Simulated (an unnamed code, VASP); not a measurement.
# Two plane-wave programs on SiW6

File INCAR:

```
PREC = Accurate ; ENCUT = 520
EDIFF = 1E-6 ; ISMEAR = 0
SIGMA = 0.1 ; LREAL = F
LASPH = T ; NELM = 80
ALGO = Normal ; ISIF = 2
LWAVE = F ; LCHARG = F
LDIPOL = T ; IDIPOL = 3
DIPOL = 0.5 0.5 0.320 ; GGA = PE
IVDW = 12 ; NBANDS = 53
```

The input KPOINTS:

```
Automatic mesh
0
Gamma
  6 6 1
```

File POSCAR:

```
SiW6
1.0
    4.4682526324      0.0000000000      0.0000000000
   -2.2341263162      3.8696202902      0.0000000000
    0.0000000000      0.0000000000     21.7259061349
W Si
6 1
Direct
    0.6666666667      0.3333333333      0.1841119986
    0.3333333333      0.6666666667      0.2260931360
    0.0000000000      0.0000000000      0.2680742733
    0.6666666667      0.3333333333      0.3070897866
    0.3333333333      0.6666666667      0.3466976876
    0.0000000000      0.0000000000      0.3832248047
    0.4444444444      0.2222222222      0.5259116036
```

Input for the unnamed code:

```yaml
crystal:
  lattice:
    - [4.4682526324, 0.0, 0.0]
    - [-2.2341263162, 3.8696202902, 0.0]
    - [0.0, 0.0, 21.7259061349]
  atoms:
    - { symbol: W, position: [0.6666666667, 0.3333333333, 0.1841119986] }
    - { symbol: W, position: [0.3333333333, 0.6666666667, 0.226093136] }
    - { symbol: W, position: [0.0, 0.0, 0.2680742733] }
    - { symbol: W, position: [0.6666666667, 0.3333333333, 0.3070897866] }
    - { symbol: W, position: [0.3333333333, 0.6666666667, 0.3466976876] }
    - { symbol: W, position: [0.0, 0.0, 0.3832248047] }
    - { symbol: Si, position: [0.4444444444, 0.2222222222, 0.5259116036] }
basis:
  ecutwfc: 420
kpoints:
  mp_grid: { grid: [6, 6, 1] }
hamiltonian:
  xc: pbe
  pseudopotentials: { kind: paw, paw: { folder: soft_1 } }
  dispersion: d3bj
scf:
  occupations: { method: gaussian, width: 0.1 }
output:
  forces: true
  eigenvalues: true
efield:
  axis: 3
  dipole_correction: true
  ramp_width: 0.04
```

Alike in both runs: task single point; functional PBE; dispersion D3(BJ); k mesh 6 × 6 × 1; occupations gaussian, width 0.1 eV; no spin polarisation.

|  | VASP | unnamed code |
| --- | --- | --- |
| version | VASP 6.6.1 | unnamed code |
| potentials or method | VASP PAW PBE potentials, release 64 (W_sv, Si) | scalar-relativistic, plane waves, PAW |
| plane-wave cutoff (eV) | 520 | 420 |
| valence electrons in the cell | 88 | 88 |

VASP gave:

```
gap on the k mesh at the Fermi level (eV) : none
rms of the force components (eV/Å)        : 0.821
```

Task: Which values does the unnamed code return?

Result: gap on the k mesh at the Fermi level (eV): none; rms of the force components (eV/Å): 0.811.

Atom by atom the forces differ by 0.021 eV/Å (rms over components). A gap of «none» marks a metal or a gap that the smearing closes. The unnamed code's warnings: dispersion switch in reach, vacuum below fermi.

Spin-orbit coupling is off throughout.

Time and hardware:

|  | unnamed code | VASP |
| --- | --- | --- |
| wall time | 108 s | not given |
| run on | 1 thread | 1 core |
| processor | Arm Neoverse N1 | Intel Xeon 8259CL |
| launch command | `dft run input.yaml --threads 1 --pin off --max-ram 3072MiB --backend cpu --events-out ev --progress --plain --runs-dir out` | `mpirun -np 1 vasp_std > vasp.out` |

Each time is that of a single run on a host shared with other jobs, which can slow it. A time includes anything else that the run computed. The unnamed code was a development build. These times show the scale of the cost.
